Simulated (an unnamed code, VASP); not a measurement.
**One calculation of Ta2N, two programs**

Contents of INCAR:

```
  PREC = Accurate
  ENCUT = 520
  EDIFF = 1E-6
  ISMEAR = 0
  SIGMA = 0.15
  LREAL = False
  LASPH = True
  NELM = 80
  ALGO = Normal
  ISIF = 2
  LWAVE = False
  LCHARG = False
  GGA = CA
  NBANDS = 50
```

KPOINTS

```
Automatic mesh
0
Gamma
  9 9 8
```

POSCAR

```
Ta2N
1.0
    5.3004953848      0.0000000000      0.0000000000
   -2.6502476924      4.5903636559      0.0000000000
    0.0000000000      0.0000000000      4.7524241620
Ta N
6 3
Direct
    0.7027876405      0.7027876405      0.7526041962
    0.0000000000      0.2972123595      0.7526041962
    0.2972123595      0.0000000000      0.7526041962
    0.2972123595      0.2972123595      0.2473958038
    0.0000000000      0.7027876405      0.2473958038
    0.7027876405      0.0000000000      0.2473958038
    0.6666666667      0.3333333333      0.5000000000
    0.3333333333      0.6666666667      0.5000000000
    0.0000000000      0.0000000000      0.0000000000
```

Input for the unnamed code:

```yaml
crystal:
  lattice:
    - [5.3004953848, 0.0, 0.0]
    - [-2.6502476924, 4.5903636559, 0.0]
    - [0.0, 0.0, 4.752424162]
  atoms:
    - { symbol: Ta, position: [0.7027876405, 0.7027876405, 0.7526041962] }
    - { symbol: Ta, position: [0.0, 0.2972123595, 0.7526041962] }
    - { symbol: Ta, position: [0.2972123595, 0.0, 0.7526041962] }
    - { symbol: Ta, position: [0.2972123595, 0.2972123595, 0.2473958038] }
    - { symbol: Ta, position: [0.0, 0.7027876405, 0.2473958038] }
    - { symbol: Ta, position: [0.7027876405, 0.0, 0.2473958038] }
    - { symbol: "N", position: [0.6666666667, 0.3333333333, 0.5] }
    - { symbol: "N", position: [0.3333333333, 0.6666666667, 0.5] }
    - { symbol: "N", position: [0.0, 0.0, 0.0] }
basis:
  ecutwfc: 520.0
kpoints:
  mp_grid: { grid: [9, 9, 8] }
hamiltonian:
  xc: lda
  pseudopotentials: { kind: paw, paw: { folder: soft_1 } }
scf:
  occupations: { method: gaussian, width: 0.15 }
output:
  forces: true
  stress: true
  eigenvalues: true
```

Alike in both runs: task single point; functional LDA; k mesh 9 × 9 × 8; occupations gaussian, width 0.15 eV; no spin polarisation.

|  | VASP | unnamed code |
| --- | --- | --- |
| version | VASP 6.6.1 | unnamed code |
| potentials or method | VASP PAW LDA potentials, release 64 (Ta_pv, N), cutoff 520 eV | scalar-relativistic, plane waves, PAW |
| valence electrons in the cell | 81 | 93 |

The unnamed code gave:

| Quantity | Value |
| --- | --- |
| gap on the k mesh at the Fermi level (eV) | none |
| pressure (GPa) | 14.7 |
| traceless stress, the component that is largest in VASP (GPa) | 4.59 |
| rms of the force components (eV/Å) | 3.116 |

Q: What did VASP give for the same quantities?

A: gap on the k mesh at the Fermi level (eV): none; pressure (GPa): 16.5; traceless stress, the component that is largest in VASP (GPa): 4.61; rms of the force components (eV/Å): 3.150.

LDA's correlation is that of Perdew and Zunger in VASP and of Perdew and Wang (1992) in the unnamed code. Atom by atom the forces differ by 0.035 eV/Å (rms over components). A gap of «none» marks a metal or a gap that the smearing closes. VASP's potentials hold 81 valence electrons a cell and the unnamed code's 93, so a difference there can come from the potentials and not from the codes.

Spin-orbit coupling is off throughout.

Run times:

- unnamed code: 8.1 s of wall time on 4 threads of an AMD EPYC 7R43 (Zen 3), started by `dft run input.yaml --threads 4 --pin off --max-ram 8192MiB --backend cpu --events-out ev --progress --plain --runs-dir out`.

Each run was timed once on a shared host, so it is rough. A time includes anything else that the run computed. The unnamed code was a development build.
